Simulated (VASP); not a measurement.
# MgO (Immm) in VASP: a series of runs, part 2 of 2

VASP 6.6.1. The steps go on from the part before.

## Step 3: Relaxation of the atoms, PBEsol (strained cell)

File INCAR:

```
PREC = Accurate
ENCUT = 520
EDIFF = 1E-7
ISMEAR = 0
SIGMA = 0.02
LREAL = False
LASPH = True
NELM = 120
ALGO = Normal
ISIF = 2
LWAVE = False
LCHARG = False
GGA = PS
IBRION = 2
NSW = 60
EDIFFG = -0.002
GGA_COMPAT = False
NELMIN = 4
```

File KPOINTS:

```
regular mesh
0
Gamma
  8 8 8
```

File POSCAR:

```
MgO
1.0
    0.0150839415      2.1013882409      2.0863042994
    2.1013882409      0.0150839415      2.0863042994
    2.1164721824      2.1164721824      0.0000000000
Mg O
1 1
Direct
    0.0000000000      0.0000000000      0.0000000000
    0.5000000000      0.5000000000      0.5000000000
```

Potentials or basis: VASP PAW PBE potentials, release 64 (Mg, O).

Command:

```
> cat potpaw_PBE.64/Mg/POTCAR potpaw_PBE.64/O/POTCAR > POTCAR
> mpirun -np 1 vasp_std > vasp.out
```

OUTCAR:

```text
PREC = Accurate
   ENCUT = 520
   EDIFF = 1E-7
   ISMEAR = 0
   LREAL = False
   LASPH = True
   NELM = 120
   ISIF = 2
   GGA = PS
   IBRION = 2
   NSW = 60
   EDIFFG = -0.002
   NELMIN = 4

 ion  position               nearest neighbor table
   1  0.000  0.000  0.000-   2 2.09   2 2.09   2 2.10   2 2.10   2 2.10   2 2.10
   2  0.500  0.500  0.500-   1 2.09   1 2.09   1 2.10   1 2.10   1 2.10   1 2.10

  LATTYP: Found a body centered orthorhombic cell.
 ALAT       =     2.9504798354
 B/A-ratio  =     1.0144599630
 C/A-ratio  =     1.4142135624

  Lattice vectors:

 A1 = (   2.1013882409,   0.0150839415,  -2.0863042994)
 A2 = (  -2.1013882409,  -0.0150839415,  -2.0863042994)
 A3 = (   0.0150839415,   2.1013882409,   2.0863042994)

Analysis of symmetry for initial positions (statically):
=====================================================================
 Subroutine PRICEL returns:
 Original cell was already a primitive cell.

 Routine SETGRP: Setting up the symmetry group for a
 body centered orthorhombic supercell.

 Subroutine GETGRP returns: Found  8 space group operations
 (whereof  8 operations were pure point group operations)
 out of a pool of  8 trial point group operations.

The static configuration has the point symmetry D_2h.

Analysis of symmetry for dynamics (positions and initial velocities):
=====================================================================
 Subroutine PRICEL returns:
 Original cell was already a primitive cell.

 Routine SETGRP: Setting up the symmetry group for a
 body centered orthorhombic supercell.

 Subroutine GETGRP returns: Found  8 space group operations
 (whereof  8 operations were pure point group operations)
 out of a pool of  8 trial point group operations.

The dynamic configuration has the point symmetry D_2h.

 Subroutine INISYM returns: Found  8 space group operations
 (whereof  8 operations are pure point group operations),
 and found     1 'primitive' translations

----------------------------------------------------------------------------------------

                                     Primitive cell

  volume of cell :      18.4246

  direct lattice vectors                    reciprocal lattice vectors
     0.015083941  2.101388241  2.086304299    -0.239658232  0.239658232  0.239658232
     2.101388241  0.015083941  2.086304299     0.239658232 -0.239658232  0.239658232
     2.116472182  2.116472182  0.000000000     0.236242179  0.236242179 -0.239658232

  length of vectors
     2.961203420  2.961203420  2.993143665     0.415100234  0.415100234  0.411165177

  position of ions in fractional coordinates (direct lattice)
     0.000000000  0.000000000  0.000000000
     0.500000000  0.500000000  0.500000000

  ion indices of the primitive-cell ions
   primitive index   ion index
                 1           1
                 2           2

----------------------------------------------------------------------------------------

 KPOINTS: regular mesh

Automatic generation of k-mesh.
 Grid dimensions read from file:
 generate k-points for:    8    8    8

 Generating k-lattice:

[... 21 lines left out ...]
  0.375000  0.000000  0.000000      4.000000
  0.500000  0.000000  0.000000      2.000000
  0.125000  0.125000  0.000000      2.000000
[... 16 lines left out ...]
  0.125000  0.000000  0.125000      4.000000
  0.250000  0.000000  0.125000      8.000000
 [... further k-points ...]
   k-points           NKPTS =     95   k-points in BZ     NKDIM =     95   number of bands    NBANDS=      8
   number of dos      NEDOS =    301   number of ions     NIONS =      2
   total plane-waves  NPLWV =  13824
   dimension x,y,z NGX =    24 NGY =   24 NGZ =   24
   dimension x,y,z NGXF=    48 NGYF=   48 NGZF=   48
   ions per type =               1   1
   NGX,Y,Z   is equivalent  to a cutoff of  13.47, 13.47, 13.33 a.u.
   NGXF,Y,Z  is equivalent  to a cutoff of  26.95, 26.95, 26.66 a.u.
 SYSTEM =  unknown system
   PREC   = accura    normal or accurate (medium, high low for compatibility)
   ISTART =      0    job   : 0-new  1-cont  2-samecut
   ICHARG =      2    charge: 1-file 2-atom 10-const
   ISPIN  =      1    spin polarized calculation?
   LNONCOLLINEAR =      F non collinear calculations
   LSORBIT =      F    spin-orbit coupling
   LASPH  =      T    aspherical Exc in radial PAW
   ENCUT  =  520.0 eV  38.22 Ry    6.18 a.u.   5.51  5.51  5.57*2*pi/ulx,y,z
   NELM   =    120;   NELMIN=  4; NELMDL= -5     # of ELM steps
   EDIFF  = 0.1E-06   stopping-criterion for ELM
   LREAL  =      F    real-space projection
   EDIFFG = -.2E-02   stopping-criterion for IOM
   NSW    =     60    number of steps for IOM
   IBRION =      2    ionic relax: 0-MD 1-quasi-New 2-CG
   NFREE  =      1    steps in history (QN), initial steepest desc. (CG)
   ISIF   =      2    stress and relaxation
   ISYM   =      2    0-nonsym 1-usesym 2-fastsym
   POTIM  = 0.5000    time-step for ionic-motion
   TEBEG  =    0.0;   TEEND  =   0.0 temperature during run
   PSTRESS=    0.0 pullay stress
   NELECT =       8.0000    total number of electrons
   NUPDOWN=      -1.0000    fix difference up-down
   EMIN   =  10.00;   EMAX   =-10.00  energy-range for DOS
   EFERMI =   0.00;   METHOD = LEGACY
   ISMEAR =     0;   SIGMA  =   0.02  broadening in eV -4-tet -1-fermi 0-gaus
   EFERMI_NEDOS =   21; number of points for ismear=-14 and -15
   IALGO  =     38    algorithm
   IMIX   =      4    mixing-type and parameters
     AMIX     =   0.40;   BMIX     =  1.00
     AMIX_MAG =   1.60;   BMIX_MAG =  1.00
  volume/ion in A,a.u.               =       9.21        62.17
  Fermi-wavevector in a.u.,A,eV,Ry     =   1.239668  2.342634 20.909131  1.536778
  Thomas-Fermi vector in A             =   2.374142
   LORBIT       =      0    0 simple, 1 ext, 2 COOP (PROOUT), +10 PAW based schemes
   GGA     = PS    functional components
   LHFCALC =     F    Hartree Fock is set to
   AEXX    =    0.0000 exact exchange contribution
   IVDW    =     0    specifies the selected vdW correction
   LEPSILON=     F    determine dielectric tensor
   LRPA    =     F    only Hartree local field effects (RPA)
 conjugate gradient relaxation of ions
 non-spin polarized calculation
 Gauss-broadening in eV      SIGMA  =   0.02
  energy-cutoff  :      520.00
  volume of cell :       18.42
 maximum number of plane-waves:       531
 NGX is ok and might be reduce to    24

 number of electron       8.0000003 magnetization

 Free energy of the ion-electron system (eV)
  ---------------------------------------------------
  ext. energy  EPLUGINS =         0.00000000
  ---------------------------------------------------
  free energy    TOTEN  =       -12.50854720 eV

  energy without entropy =      -12.50854720  energy(sigma->0) =      -12.50854720

 E-fermi :   3.3918     XC(G=0): -11.3777

 val. band max:        3.2325644315   @ k =   0.0000   0.0000   0.0000
 cond. band min:       7.9392224158   @ k =   0.0000   0.0000   0.0000
 fundamental gap:      4.7066579843
 Fermi energy:         3.3918342652

 k-point     1 :       0.0000    0.0000    0.0000
  band No.  band energies     occupation
      1     -14.1060      2.00000
      2       3.1244      2.00000
      3       3.1615      2.00000
      4       3.2326      2.00000
      5       7.9392      0.00000
      6      18.6464      0.00000
      7      18.9363      0.00000
      8      19.0687      0.00000
[... 243 lines left out ...]
 k-point    24 :       0.2500    0.0000    0.1250
  band No.  band energies     occupation
      1     -13.5302      2.00000
      2       0.8763      2.00000
      3       2.6446      2.00000
      4       2.6771      2.00000
      5      10.4471      0.00000
      6      15.3493      0.00000
      7      19.4250      0.00000
      8      19.9902      0.00000

 [... further k-points ...]

------------------------ aborting loop because EDIFF is reached ----------------------------------------

  FORCE on cell =-STRESS in cart. coord.  units (eV):
  Direction    XX          YY          ZZ          XY          YZ          ZX
  --------------------------------------------------------------------------------------
  -------------------------------------------------------------------------------------
  Total        0.1734811      0.1734811      0.3555889     -0.2414492      0.0000000      0.0000000
  in kB       15.0856781     15.0856781     30.9215280    -20.9960949      0.0000000      0.0000000
  external PRESSURE =      20.3642948 kB  Pullay stress =       0.0000000 kB

 VOLUME and BASIS-vectors are now :
 -----------------------------------------------------------------------------
  energy-cutoff  :      520.00
  volume of cell :       18.42
      direct lattice vectors                 reciprocal lattice vectors
     0.015083941  2.101388241  2.086304299    -0.239658232  0.239658232  0.239658232
     2.101388241  0.015083941  2.086304299     0.239658232 -0.239658232  0.239658232
     2.116472182  2.116472182  0.000000000     0.236242179  0.236242179 -0.239658232

 POSITION                                       TOTAL-FORCE (eV/Angst)
 -----------------------------------------------------------------------------------
      0.00000      0.00000      0.00000        -0.000000      0.000000     -0.000000
      2.11647      2.11647      2.08630         0.000000     -0.000000      0.000000
 -----------------------------------------------------------------------------------
    total drift:                               -0.000000     -0.000000      0.000000

  FREE ENERGIE OF THE ION-ELECTRON SYSTEM (eV)
  ---------------------------------------------------
  free  energy   TOTEN  =       -12.5085472040 eV

  energy  without entropy=      -12.5085472040  energy(sigma->0) =      -12.50854720

 reached required accuracy - stopping structural energy minimisation
```

OSZICAR:

```text
N       E                     dE             d eps       ncg     rms          rms(c)
DAV:   1     0.119721817875E+02    0.11972E+02   -0.49457E+03  1792   0.890E+02
DAV:   2    -0.135671518179E+02   -0.25539E+02   -0.24410E+02  1824   0.140E+02
DAV:   3    -0.138977692185E+02   -0.33062E+00   -0.33062E+00  2024   0.179E+01
DAV:   4    -0.138982220454E+02   -0.45283E-03   -0.45283E-03  2024   0.630E-01
DAV:   5    -0.138982222798E+02   -0.23442E-06   -0.23442E-06  2056   0.109E-02    0.668E+00
DAV:   6    -0.125465013565E+02    0.13517E+01   -0.86792E+00  1520   0.207E+01    0.221E+00
DAV:   7    -0.125217689391E+02    0.24732E-01   -0.37311E-02  1616   0.246E+00    0.127E+00
DAV:   8    -0.125085949219E+02    0.13174E-01   -0.19575E-02  1584   0.216E+00    0.141E-01
DAV:   9    -0.125085103575E+02    0.84564E-04   -0.30016E-04  2368   0.158E-01    0.721E-02
DAV:  10    -0.125085473928E+02   -0.37035E-04   -0.53224E-05  1584   0.811E-02    0.362E-03
DAV:  11    -0.125085472215E+02    0.17128E-06   -0.15963E-06  2144   0.942E-03    0.179E-03
DAV:  12    -0.125085472040E+02    0.17431E-07   -0.63138E-08  1128   0.283E-03
   1 F= -.12508547E+02 E0= -.12508547E+02  d E =-.125085E+02
```

CONTCAR:

```text
MgO
   1.00000000000000
     0.0150839415000000    2.1013882409000000    2.0863042994000001
     2.1013882409000000    0.0150839415000000    2.0863042994000001
     2.1164721823999999    2.1164721823999999    0.0000000000000000
  Mg              O
     1     1
Direct
     0.0000000000000000    0.0000000000000000    0.0000000000000000
     0.5000000000000000    0.5000000000000000    0.5000000000000000

  0.00000000E+00  0.00000000E+00  0.00000000E+00
  0.00000000E+00  0.00000000E+00  0.00000000E+00
```

It took 9.2 s on 1 thread of Intel Xeon (Emerald Rapids), shared host; peak memory 0.15 GiB.

What came out:

```yaml
Free_energy: -12.5085 eV
Pressure_after_relaxing: 2.0 GPa
Band_gap_on_the_k_mesh: 4.71 eV
```

Stress tensor (GPa, compression positive):
```
 1.51 -2.10  0.00
-2.10  1.51  0.00
 0.00  0.00  3.09
```

Final structure:
```
Mg O
1.0
     0.01508    2.10139    2.08630
     2.10139    0.01508    2.08630
     2.11647    2.11647    0.00000
Mg O
1 1
Direct
  0.00000 0.00000 0.00000
  0.50000 0.50000 0.50000
```

Caveat: the cell differs from its parent crystal (strained cell); the PAW data sets were made with another functional, which shifts forces and pressure a little.

## Step 4: Single point, PBEsol

File INCAR:

```
ALGO = Normal ; EDIFF = 1E-6
ENCUT = 600 ; GGA = PS
GGA_COMPAT = F ; ISIF = 2
ISMEAR = 0 ; LASPH = T
LCHARG = T ; LELF = T
LREAL = F ; LVHAR = T
LWAVE = F ; NBANDS = 11
NELM = 120 ; PREC = Accurate
SIGMA = 0.01
```

File KPOINTS:

```
k-points
0
Gamma
  8 8 8
```

POSCAR is that of step 3.

Command:

```
> cat potpaw_PBE.64/Mg/POTCAR potpaw_PBE.64/O/POTCAR > POTCAR
> mpirun -np 1 vasp_std > vasp.out
```

Wall time 12 s (1 thread of Intel Xeon 8481C, shared host); peak memory 0.15 GiB.

The run converged. Its results:

```
Free energy            : -12.5116 eV
Pressure               : 1.8 GPa
Band gap on the k mesh : 4.71 eV
```

Stress tensor (GPa, compression positive):
```
 1.27 -2.10  0.00
-2.10  1.27  0.00
 0.00  0.00  2.85
```

Levels at points of the mesh, in eV from the valence-band top:
```tsv
k point	band 1	band 2	band 3	band 4	band 5	band 6	band 7	band 8	band 9
(0.00, 0.00, 0.00)	-17.34	-0.11	-0.07	0.00	4.71	15.42	15.71	15.84	19.53
(0.50, 0.00, 0.00)	-15.97	-4.78	-0.81	-0.73	7.72	12.68	16.01	16.32	20.86
(0.50, 0.50, 0.00)	-15.70	-4.25	-1.56	-1.38	8.80	9.99	13.12	18.79	19.09
(0.00, 0.00, 0.50)	-16.01	-4.83	-0.73	-0.68	7.82	12.52	16.36	16.38	20.97
(0.50, 0.00, 0.50)	-15.72	-4.27	-1.46	-1.41	8.90	9.97	13.02	18.95	19.09
```

Caveat: the PAW data sets were made with another functional, which shifts forces and pressure a little.

## Step 5: Summary

| task | cell | cutoff (eV) | smearing | gap on the mesh (eV) | pressure (GPa) |
| --- | --- | --- | --- | --- | --- |
| single point | as given | 600 | gaussian 0.02 eV | 4.71 | 1.8 |
| relaxation of the atoms | atoms relaxed | 520 | gaussian 0.02 eV | 4.71 | 2.0 |
| single point | as given | 600 | gaussian 0.01 eV | 4.71 | 1.8 |

Alike in all rows: level PBEsol; potentials or basis VASP PAW PBE potentials, release 64 (Mg, O); no spin polarisation; k mesh 8 × 8 × 8.

Caveats: the PAW data sets were made with another functional, which shifts forces and pressure a little.

Total energies depend on the potentials used, so only differences within one code and one set of settings carry meaning.
